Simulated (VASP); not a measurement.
A run of VASP 6.6.1:

File INCAR:

```
ALGO     = Fast           # electronic algorithm
EDIFF    = 1E-6           # SCF threshold, eV
ENCUT    = 520            # plane-wave cutoff, eV
GGA      = PE             # functional
ISIF     = 2              # what is computed and relaxed
ISMEAR   = 0              # smearing method
LASPH    = T              # aspherical terms in the spheres
LCHARG   = F              # write CHGCAR
LREAL    = F              # projectors in reciprocal space
LWAVE    = F              # write WAVECAR
NBANDS   = 48             # bands
NELM     = 80             # most SCF steps
PREC     = Accurate       # precision mode
SIGMA    = 0.1            # smearing width, eV
```

File KPOINTS:

```
k-points
0
Gamma
  3 3 6
```

The input POSCAR:

```
Al3Ru2
1.0
    7.1044020700      0.0000000000      0.0000000000
   -3.5522010300      6.1525926700      0.0000000000
    0.0000000000      0.0000000000      3.5463370700
Al Ru
6 4
Direct
    0.3847000000      0.0915000000      0.2500000000
    0.2932000000      0.3847000000      0.7500000000
    0.9085000000      0.2932000000      0.2500000000
    0.6153000000      0.9085000000      0.7500000000
    0.7068000000      0.6153000000      0.2500000000
    0.0915000000      0.7068000000      0.7500000000
    0.0000000000      0.0000000000      0.0000000000
    0.0000000000      0.0000000000      0.5000000000
    0.3333333300      0.6666666700      0.2500000000
    0.6666666700      0.3333333300      0.7500000000
```

Potentials or basis: VASP PAW PBE potentials, release 64 (Al, Ru_pv).

Command:

```console
$ cat potpaw_PBE.64/Al/POTCAR potpaw_PBE.64/Ru_pv/POTCAR > POTCAR
$ mpirun -np 1 vasp_std > vasp.out
```

Hardware: 1 thread of Intel(R) Xeon(R) 6975P-C (Granite Rapids) (shared host).

How long does it take, and how much memory?

It took 67 s on 1 thread of Intel(R) Xeon(R) 6975P-C (Granite Rapids), with other jobs on the host, peak memory 0.3 GiB. Counts: scf iterations 19, k points 12.
